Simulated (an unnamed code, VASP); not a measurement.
**Two plane-wave programs on SiO2**

```xyz
9
Lattice="5.0797 0.0000 0.0000 -2.5399 4.3992 0.0000 0.0000 0.0000 5.5590" Properties=species:S:1:pos:R:3 pbc="T T T"
Si    2.5285    0.0000    0.0000
Si    1.2756    2.2094    1.8530
Si   -1.2643    2.1898    3.7060
O     1.5707    0.9348    0.9048
O     0.0242    1.8277    2.8012
O     3.4848    0.8929    4.6108
O     0.9449    3.5063    0.9482
O     2.5641    2.5715    2.7578
O    -0.9691    3.4643    4.6542
```

Change from the starting cell: mode 1 (-64.3 1/cm) frozen in, largest displacement +0.033 Å.

Alike in both runs: task single point; functional PBEsol; k mesh 6 × 6 × 4; occupations gaussian, width 0.05 eV; no spin polarisation.

|  | VASP | unnamed code |
| --- | --- | --- |
| version | VASP 6.6.1 | unnamed code |
| potentials or method | VASP PAW PBE potentials, release 64 (Si, O), cutoff 600 eV | scalar-relativistic, plane waves, PAW |
| valence electrons in the cell | 48 | 48 |

The unnamed code gave:

- gap on the k mesh at the Fermi level (eV): 5.55
- least direct gap on the mesh (eV): 5.74
- pressure (GPa): -0.1
- rms of the force components (eV/Å): 0.004

Estimate VASP's values.

gap on the k mesh at the Fermi level (eV): 5.55; least direct gap on the mesh (eV): 5.74; pressure (GPa): 0.2; rms of the force components (eV/Å): 0.004.

VASP's potentials were made for PBE, not for PBEsol. Atom by atom the forces differ by 0.001 eV/Å (rms over components). The functional is the same, so the differences come from potentials, cutoffs and numerics.

Cost of the runs:

- unnamed code: 6.6 s of wall time on 2 threads of an Arm Neoverse V1, started by `dft run input.yaml --threads 2 --pin off --max-ram 5120MiB --backend cpu --events-out ev --progress --plain --runs-dir out`.

Each run was timed once on a shared host, so it is rough. A run may also have computed things that aren't shown. The unnamed code was a development build. These times show the scale of the cost.
